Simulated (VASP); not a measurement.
# BaTe in VASP: notebook

The runs below take BaTe through relaxation of shape and atoms at fixed volume, with PBE.

Everything below comes from runs of VASP 6.6.1. Logs are shortened: lines on timing, memory, paths and dates and some standing lists are left out, and cuts for length are marked.

### Step 1. The cell of the first run

The typed cell holds 4 atoms: a = 6.010 Å, b = 6.010 Å, c = 7.049 Å, α = 90.00°, β = 90.00°, γ = 120.00°.

### Step 2. Relaxation of shape and atoms at fixed volume, PBE (55.12 Å³/atom)

Contents of INCAR:

```
SYSTEM = BaTe
PREC     = Accurate       ! precision mode
ENCUT    = 600            ! plane-wave cutoff, eV
EDIFF    = 1E-7           ! SCF threshold, eV
ISMEAR   = 0              ! smearing method
SIGMA    = 0.05           ! smearing width, eV
LREAL    = .False.        ! projectors in reciprocal space
LASPH    = .True.         ! aspherical terms in the spheres
NELM     = 60             ! most SCF steps
ALGO     = Normal         ! electronic algorithm
ISIF     = 4              ! what is computed and relaxed
LWAVE    = .False.        ! write WAVECAR
LCHARG   = .False.        ! write CHGCAR
GGA      = PE             ! functional
IBRION   = 2              ! ionic algorithm
NSW      = 60             ! ionic steps
EDIFFG   = -0.01          ! ionic threshold
```

Contents of KPOINTS:

```
Automatic mesh
0
Gamma
  8 8 4
  0 0 0
```

Contents of POSCAR:

```
BaTe
1.0
    6.0097492478      0.0000000000      0.0000000000
   -3.0048746239      5.2045955189      0.0000000000
    0.0000000000      0.0000000000      7.0488027850
Ba Te
2 2
Direct
    0.6666666667      0.3333333333      0.0625865676
    0.3333333333      0.6666666667      0.5625865676
    0.6666666667      0.3333333333      0.5626134324
    0.3333333333      0.6666666667      0.0626134324
```

Potentials or basis: VASP PAW PBE potentials, release 64 (Ba_sv, Te).

Launch:

```console
> cat potpaw_PBE.64/Ba_sv/POTCAR potpaw_PBE.64/Te/POTCAR > POTCAR
> mpirun -np 1 vasp_std > vasp.out
```

OUTCAR:

```text
SYSTEM = BaTe
   PREC = Accurate
   ENCUT = 600
   EDIFF = 1E-7
   ISMEAR = 0
   LREAL = .False.
   LASPH = .True.
   NELM = 60
   ISIF = 4
   GGA = PE
   IBRION = 2
   NSW = 60
   EDIFFG = -0.01

 ion  position               nearest neighbor table
   1  0.667  0.333  0.063-   4 3.47   4 3.47   4 3.47   3 3.52   3 3.52
   2  0.333  0.667  0.563-   3 3.47   3 3.47   3 3.47   4 3.52   4 3.52
   3  0.667  0.333  0.563-   2 3.47   2 3.47   2 3.47   1 3.52   1 3.52
   4  0.333  0.667  0.063-   1 3.47   1 3.47   1 3.47   2 3.52   2 3.52

  LATTYP: Found a hexagonal cell.
 ALAT       =     6.0097492478
 C/A-ratio  =     1.1728946574

  Lattice vectors:

 A1 = (   6.0097492478,   0.0000000000,   0.0000000000)
 A2 = (  -3.0048746239,   5.2045955189,   0.0000000000)
 A3 = (   0.0000000000,   0.0000000000,   7.0488027850)

Analysis of symmetry for initial positions (statically):
=====================================================================
 Subroutine PRICEL returns:
 Original cell was already a primitive cell.

 Routine SETGRP: Setting up the symmetry group for a
 hexagonal supercell.

 Subroutine GETGRP returns: Found 12 space group operations
 (whereof  6 operations were pure point group operations)
 out of a pool of 24 trial point group operations.

The static configuration has the point symmetry C_3v.
 The point group associated with its full space group is C_6v.

Analysis of symmetry for dynamics (positions and initial velocities):
=====================================================================
 Subroutine PRICEL returns:
 Original cell was already a primitive cell.

 Routine SETGRP: Setting up the symmetry group for a
 hexagonal supercell.

 Subroutine GETGRP returns: Found 12 space group operations
 (whereof  6 operations were pure point group operations)
 out of a pool of 24 trial point group operations.

The dynamic configuration has the point symmetry C_3v.
 The point group associated with its full space group is C_6v.

 Subroutine INISYM returns: Found 12 space group operations
 (whereof  6 operations are pure point group operations),
 and found     1 'primitive' translations

----------------------------------------------------------------------------------------

                                     Primitive cell

  volume of cell :     220.4747

  direct lattice vectors                    reciprocal lattice vectors
     6.009749248  0.000000000  0.000000000     0.166396294  0.096068945  0.000000000
    -3.004874624  5.204595519  0.000000000     0.000000000  0.192137890  0.000000000
     0.000000000  0.000000000  7.048802785     0.000000000  0.000000000  0.141868063

  length of vectors
     6.009749248  6.009749248  7.048802785     0.192137890  0.192137890  0.141868063

  position of ions in fractional coordinates (direct lattice)
     0.666666667  0.333333333  0.062586568
     0.333333333  0.666666667  0.562586568
     0.666666667  0.333333333  0.562613432
     0.333333333  0.666666667  0.062613432

  ion indices of the primitive-cell ions
   primitive index   ion index
                 1           1
                 2           2
                 3           3
                 4           4

----------------------------------------------------------------------------------------

 KPOINTS: Automatic mesh

Automatic generation of k-mesh.
 Grid dimensions read from file:
 generate k-points for:    8    8    4

 Generating k-lattice:

  Cartesian coordinates                     Fractional coordinates (reciprocal lattice)
     0.020799537  0.012008618  0.000000000     0.125000000  0.000000000  0.000000000
     0.000000000  0.024017236  0.000000000     0.000000000  0.125000000  0.000000000
     0.000000000  0.000000000  0.035467016     0.000000000  0.000000000  0.250000000

  Length of vectors
     0.024017236  0.024017236  0.035467016

  Shift w.r.t. Gamma in fractional coordinates (k-lattice)
     0.000000000  0.000000000  0.000000000

 Subroutine IBZKPT returns following result:
 ===========================================

 Found     30 irreducible k-points:

 Following reciprocal coordinates:
            Coordinates               Weight
  0.000000  0.000000  0.000000      1.000000
  0.125000  0.000000  0.000000      6.000000
  0.250000  0.000000  0.000000      6.000000
  0.375000  0.000000  0.000000      6.000000
  0.500000  0.000000  0.000000      3.000000
  0.125000  0.125000  0.000000      6.000000
[... 16 lines left out ...]
  0.250000  0.000000  0.500000      6.000000
  0.375000  0.000000  0.500000      6.000000
 [... further k-points ...]
   k-points           NKPTS =     30   k-points in BZ     NKDIM =     30   number of bands    NBANDS=     20
   number of dos      NEDOS =    301   number of ions     NIONS =      4
   total plane-waves  NPLWV = 129024
   dimension x,y,z NGX =    48 NGY =   48 NGZ =   56
   dimension x,y,z NGXF=    96 NGYF=   96 NGZF=  112
   ions per type =               2   2
   NGX,Y,Z   is equivalent  to a cutoff of  13.28, 13.28, 13.21 a.u.
   NGXF,Y,Z  is equivalent  to a cutoff of  26.56, 26.56, 26.42 a.u.
 SYSTEM =  BaTe
   PREC   = accura    normal or accurate (medium, high low for compatibility)
   ISTART =      0    job   : 0-new  1-cont  2-samecut
   ICHARG =      2    charge: 1-file 2-atom 10-const
   ISPIN  =      1    spin polarized calculation?
   LNONCOLLINEAR =      F non collinear calculations
   LSORBIT =      F    spin-orbit coupling
   LASPH  =      T    aspherical Exc in radial PAW
   ENCUT  =  600.0 eV  44.10 Ry    6.64 a.u.  12.00 12.00 14.08*2*pi/ulx,y,z
   NELM   =     60;   NELMIN=  2; NELMDL= -5     # of ELM steps
   EDIFF  = 0.1E-06   stopping-criterion for ELM
   LREAL  =      F    real-space projection
   EDIFFG = -.1E-01   stopping-criterion for IOM
   NSW    =     60    number of steps for IOM
   IBRION =      2    ionic relax: 0-MD 1-quasi-New 2-CG
   NFREE  =      1    steps in history (QN), initial steepest desc. (CG)
   ISIF   =      4    stress and relaxation
   ISYM   =      2    0-nonsym 1-usesym 2-fastsym
   POTIM  = 0.5000    time-step for ionic-motion
   TEBEG  =    0.0;   TEEND  =   0.0 temperature during run
   PSTRESS=    0.0 pullay stress
   NELECT =      32.0000    total number of electrons
   NUPDOWN=      -1.0000    fix difference up-down
   EMIN   =  10.00;   EMAX   =-10.00  energy-range for DOS
   EFERMI =   0.00;   METHOD = LEGACY
   ISMEAR =     0;   SIGMA  =   0.05  broadening in eV -4-tet -1-fermi 0-gaus
   EFERMI_NEDOS =   21; number of points for ismear=-14 and -15
   IALGO  =     38    algorithm
   IMIX   =      4    mixing-type and parameters
     AMIX     =   0.40;   BMIX     =  1.00
     AMIX_MAG =   1.60;   BMIX_MAG =  1.00
  volume/ion in A,a.u.               =      55.12       371.96
  Fermi-wavevector in a.u.,A,eV,Ry     =   0.860344  1.625814 10.070911  0.740191
  Thomas-Fermi vector in A             =   1.977834
   LORBIT       =      0    0 simple, 1 ext, 2 COOP (PROOUT), +10 PAW based schemes
   GGA     = PE    functional components
   LHFCALC =     F    Hartree Fock is set to
   AEXX    =    0.0000 exact exchange contribution
   IVDW    =     0    specifies the selected vdW correction
   LEPSILON=     F    determine dielectric tensor
   LRPA    =     F    only Hartree local field effects (RPA)
 conjugate gradient relaxation of ions
 non-spin polarized calculation
 Gauss-broadening in eV      SIGMA  =   0.05
  energy-cutoff  :      600.00
  volume of cell :      220.47
 maximum number of plane-waves:      7388
   NGX = 25   NGY = 25   NGZ = 29

 number of electron      32.0000001 magnetization

 Free energy of the ion-electron system (eV)
  ---------------------------------------------------
  ext. energy  EPLUGINS =         0.00000000
  ---------------------------------------------------
  free energy    TOTEN  =       -16.77861803 eV

  energy without entropy =      -16.77861803  energy(sigma->0) =      -16.77861803

 E-fermi :   1.1323     XC(G=0):  -7.0120

 val. band max:        0.9199836772   @ k =   0.0000   0.0000   0.0000
 cond. band min:       2.8767885895   @ k =   0.3750   0.2500   0.0000
 fundamental gap:      1.9568049123
 Fermi energy:         1.1323056039

 k-point     1 :       0.0000    0.0000    0.0000
  band No.  band energies     occupation
      1     -26.3928      2.00000
      2     -26.3800      2.00000
      3     -11.6696      2.00000
      4     -11.6350      2.00000
      5     -11.6350      2.00000
      6     -11.5747      2.00000
[... 12 lines left out ...]
     19       3.6691      0.00000
     20       4.4957      0.00000

 k-point     2 :       0.1250    0.0000    0.0000
  band No.  band energies     occupation
      1     -26.3923      2.00000
      2     -26.3803      2.00000
      3     -11.6641      2.00000
      4     -11.6479      2.00000
      5     -11.6379      2.00000
      6     -11.5913      2.00000
[... 12 lines left out ...]
     19       3.7318      0.00000
     20       4.5462      0.00000

 k-point     3 :       0.2500    0.0000    0.0000
  band No.  band energies     occupation
      1     -26.3908      2.00000
      2     -26.3812      2.00000
      3     -11.6784      2.00000
      4     -11.6490      2.00000
      5     -11.6448      2.00000
      6     -11.6301      2.00000
[... 12 lines left out ...]
     19       4.1593      0.00000
     20       4.6259      0.00000

 k-point     4 :       0.3750    0.0000    0.0000
  band No.  band energies     occupation
      1     -26.3888      2.00000
      2     -26.3825      2.00000
      3     -11.7079      2.00000
      4     -11.6676      2.00000
      5     -11.6512      2.00000
      6     -11.6287      2.00000
[... 12 lines left out ...]
     19       3.9229      0.00000
     20       4.6989      0.00000

 k-point     5 :       0.5000    0.0000    0.0000
  band No.  band energies     occupation
      1     -26.3877      2.00000
      2     -26.3834      2.00000
      3     -11.7198      2.00000
      4     -11.6828      2.00000
      5     -11.6539      2.00000
      6     -11.6163      2.00000
[... 12 lines left out ...]
     19       3.8290      0.00000
     20       4.7482      0.00000

 k-point     6 :       0.1250    0.1250    0.0000
  band No.  band energies     occupation
      1     -26.3912      2.00000
      2     -26.3809      2.00000
      3     -11.6682      2.00000
      4     -11.6538      2.00000
      5     -11.6449      2.00000
      6     -11.6177      2.00000
[... 12 lines left out ...]
     19       3.9674      0.00000
     20       4.6421      0.00000

 k-point     7 :       0.2500    0.1250    0.0000
  band No.  band energies     occupation
      1     -26.3895      2.00000
      2     -26.3821      2.00000
      3     -11.6955      2.00000
      4     -11.6618      2.00000
      5     -11.6472      2.00000
      6     -11.6356      2.00000
[... 12 lines left out ...]
     19       4.0629      0.00000
     20       4.6119      0.00000
[... 277 lines left out ...]
 k-point    20 :       0.3750    0.2500    0.2500
  band No.  band energies     occupation
      1     -26.3861      2.00000
      2     -26.3849      2.00000
      3     -11.7674      2.00000
      4     -11.7574      2.00000
      5     -11.6538      2.00000
      6     -11.5921      2.00000
[... 12 lines left out ...]
     19       4.4458      0.00000
     20       4.8102      0.00000

 k-point    21 :       0.0000    0.0000    0.5000
  band No.  band energies     occupation
      1     -26.3864      2.00000
      2     -26.3864      2.00000
      3     -11.6455      2.00000
      4     -11.6455      2.00000
      5     -11.6045      2.00000
      6     -11.6045      2.00000
[... 12 lines left out ...]
     19       5.0839      0.00000
     20       5.0839      0.00000

 k-point    22 :       0.1250    0.0000    0.5000
  band No.  band energies     occupation
      1     -26.3863      2.00000
      2     -26.3863      2.00000
      3     -11.6837      2.00000
      4     -11.6837      2.00000
      5     -11.6060      2.00000
      6     -11.6060      2.00000
[... 12 lines left out ...]
     19       5.0253      0.00000
     20       5.0438      0.00000

 k-point    23 :       0.2500    0.0000    0.5000
  band No.  band energies     occupation
      1     -26.3860      2.00000
      2     -26.3860      2.00000
      3     -11.7386      2.00000
      4     -11.7386      2.00000
      5     -11.6094      2.00000
      6     -11.6094      2.00000
[... 12 lines left out ...]
     19       4.8996      0.00000
     20       4.9017      0.00000

 k-point    24 :       0.3750    0.0000    0.5000
  band No.  band energies     occupation
      1     -26.3857      2.00000
      2     -26.3857      2.00000
      3     -11.7814      2.00000
      4     -11.7814      2.00000
      5     -11.6129      2.00000
      6     -11.6129      2.00000
[... 12 lines left out ...]
     19       4.7901      0.00000
     20       4.7901      0.00000

 [... further k-points ...]

------------------------ aborting loop because EDIFF is reached ----------------------------------------

  FORCE on cell =-STRESS in cart. coord.  units (eV):
  Direction    XX          YY          ZZ          XY          YZ          ZX
  --------------------------------------------------------------------------------------
  -------------------------------------------------------------------------------------
  Total       -0.2307660     -0.2307660     -0.2884343      0.0000000      0.0000000     -0.0000000
  in kB       -1.6769638     -1.6769638     -2.0960360      0.0000000      0.0000000     -0.0000000
  external PRESSURE =      -1.8166546 kB  Pullay stress =       0.0000000 kB

 VOLUME and BASIS-vectors are now :
 -----------------------------------------------------------------------------
  energy-cutoff  :      600.00
  volume of cell :      220.47
      direct lattice vectors                 reciprocal lattice vectors
     6.009749248  0.000000000  0.000000000     0.166396294  0.096068945  0.000000000
    -3.004874624  5.204595519  0.000000000     0.000000000  0.192137890  0.000000000
     0.000000000  0.000000000  7.048802785     0.000000000  0.000000000  0.141868063

 POSITION                                       TOTAL-FORCE (eV/Angst)
 -----------------------------------------------------------------------------------
      3.00487      1.73487      0.44116        -0.000000     -0.000000      0.000378
     -0.00000      3.46973      3.96556         0.000000      0.000000      0.000378
      3.00487      1.73487      3.96575         0.000000     -0.000000     -0.000378
     -0.00000      3.46973      0.44135        -0.000000     -0.000000     -0.000378
 -----------------------------------------------------------------------------------
    total drift:                                0.000000     -0.000000     -0.000017

  FREE ENERGIE OF THE ION-ELECTRON SYSTEM (eV)
  ---------------------------------------------------
  free  energy   TOTEN  =       -16.7786180311 eV

  energy  without entropy=      -16.7786180311  energy(sigma->0) =      -16.77861803

 reached required accuracy - stopping structural energy minimisation
```

Run time: 3.4 min. Hardware: 1 thread of Oxide Virtual Turin-like, shared host; peak memory 0.41 GiB.

Results:

```yaml
Free_energy: -16.7786 eV
Pressure_after_relaxing: -0.2 GPa
Band_gap_on_the_k_mesh: 1.96 eV (least direct gap 2.25 eV)
```

Final structure:
```cif
data_structure
_symmetry_space_group_name_H-M 'P 1'
_symmetry_Int_Tables_number 1
_cell_length_a 6.0097
_cell_length_b 6.0097
_cell_length_c 7.0488
_cell_angle_alpha 90.000
_cell_angle_beta 90.000
_cell_angle_gamma 120.000
_cell_volume 220.47
loop_
_atom_site_label
_atom_site_type_symbol
_atom_site_fract_x
_atom_site_fract_y
_atom_site_fract_z
_atom_site_occupancy
Ba1 Ba 0.66667 0.33333 0.06259 1
Ba2 Ba 0.33333 0.66667 0.56259 1
Te1 Te 0.66667 0.33333 0.56261 1
Te2 Te 0.33333 0.66667 0.06261 1
```

Levels at points of the mesh, in eV from the valence-band top:
| k point | band 12 | band 13 | band 14 | band 15 | band 16 | band 17 | band 18 | band 19 | band 20 |
| --- | --- | --- | --- | --- | --- | --- | --- | --- | --- |
| (0.00, 0.00, 0.00) | -1.03 | -0.93 | -0.90 | -0.90 | 0.00 | 2.30 | 2.75 | 2.75 | 3.58 |
| (0.50, 0.00, 0.00) | -0.99 | -0.83 | -0.75 | -0.52 | -0.38 | 2.34 | 2.75 | 2.91 | 3.83 |
| (0.00, 0.00, 0.50) | -1.38 | -1.05 | -1.05 | -1.05 | -1.05 | 3.12 | 3.12 | 4.16 | 4.16 |
| (0.50, 0.00, 0.50) | -1.73 | -0.88 | -0.88 | -0.73 | -0.73 | 3.10 | 3.10 | 3.83 | 3.83 |

Caveat: spin-orbit coupling is left out, which moves the levels of the heavy elements. A k mesh can miss the band edges.

### Step 3. Relaxation of shape and atoms at fixed volume, PBE (56.20 Å³/atom)

This run uses another cell than the first one, of 56.20 Å³/atom.

Contents of INCAR:

```
SYSTEM = BaTe
PREC = Accurate ; ENCUT = 600
EDIFF = 1E-7 ; ISMEAR = 0
SIGMA = 0.05 ; LREAL = .FALSE.
LASPH = .TRUE. ; NELM = 100
ALGO = Normal ; ISIF = 4
LWAVE = .FALSE. ; LCHARG = .FALSE.
GGA = PE ; IBRION = 2
NSW = 60 ; EDIFFG = -0.01
```

Contents of KPOINTS:

```
Automatic mesh
0
G
  8 8 4
  0 0 0
```

Contents of POSCAR:

```
BaTe
1.0
    6.0487746870      0.0000000000      0.0000000000
   -3.0243873435      5.2383925407      0.0000000000
    0.0000000000      0.0000000000      7.0945755142
Ba Te
2 2
Direct
    0.6666666667      0.3333333333      0.0625865676
    0.3333333333      0.6666666667      0.5625865676
    0.6666666667      0.3333333333      0.5626134324
    0.3333333333      0.6666666667      0.0626134324
```

Potentials or basis: VASP PAW PBE potentials, release 64 (Ba_sv, Te).

Launch:

```console
> cat potpaw_PBE.64/Ba_sv/POTCAR potpaw_PBE.64/Te/POTCAR > POTCAR
> mpirun -np 1 vasp_std > vasp.out
```

Run time: 6.3 min. Hardware: 1 thread of Oxide Virtual Turin-like, shared host; peak memory 0.45 GiB.

The run converged. Its results:

```yaml
Free_energy: -16.7686 eV
Energy_gained_by_relaxing: 0.0 meV/atom
Ionic_steps: 2
Pressure_after_relaxing: -0.6 GPa
Band_gap_on_the_k_mesh: 1.98 eV (least direct gap 2.27 eV)
```

The path:
```tsv
step	energy change (eV)	largest force (eV/Å)	pressure (GPa)	volume (Å³)
1	0.0000	0.0003	-0.57	224.80
2	-0.0002	0.0003	-0.57	224.80
```

Final structure:
```cif
data_structure
_symmetry_space_group_name_H-M 'P 1'
_symmetry_Int_Tables_number 1
_cell_length_a 6.0529
_cell_length_b 6.0529
_cell_length_c 7.0848
_cell_angle_alpha 90.000
_cell_angle_beta 90.000
_cell_angle_gamma 120.000
_cell_volume 224.80
loop_
_atom_site_label
_atom_site_type_symbol
_atom_site_fract_x
_atom_site_fract_y
_atom_site_fract_z
_atom_site_occupancy
Ba1 Ba 0.66667 0.33333 0.06259 1
Ba2 Ba 0.33333 0.66667 0.56259 1
Te1 Te 0.66667 0.33333 0.56261 1
Te2 Te 0.33333 0.66667 0.06261 1
```

Levels at points of the mesh, in eV from the valence-band top:
| k point | band 14 | band 15 | band 16 | band 17 | band 18 | band 19 |
| --- | --- | --- | --- | --- | --- | --- |
| (0.00, 0.00, 0.00) | -0.86 | -0.86 | 0.00 | 2.27 | 2.76 | 2.76 |
| (0.50, 0.00, 0.00) | -0.73 | -0.51 | -0.37 | 2.35 | 2.75 | 2.91 |
| (0.00, 0.00, 0.50) | -1.02 | -1.02 | -1.02 | 3.10 | 3.10 | 4.14 |
| (0.50, 0.00, 0.50) | -0.85 | -0.71 | -0.71 | 3.10 | 3.10 | 3.81 |

Caveat: spin-orbit coupling is left out, which moves the levels of the heavy elements. A k mesh can miss the band edges.
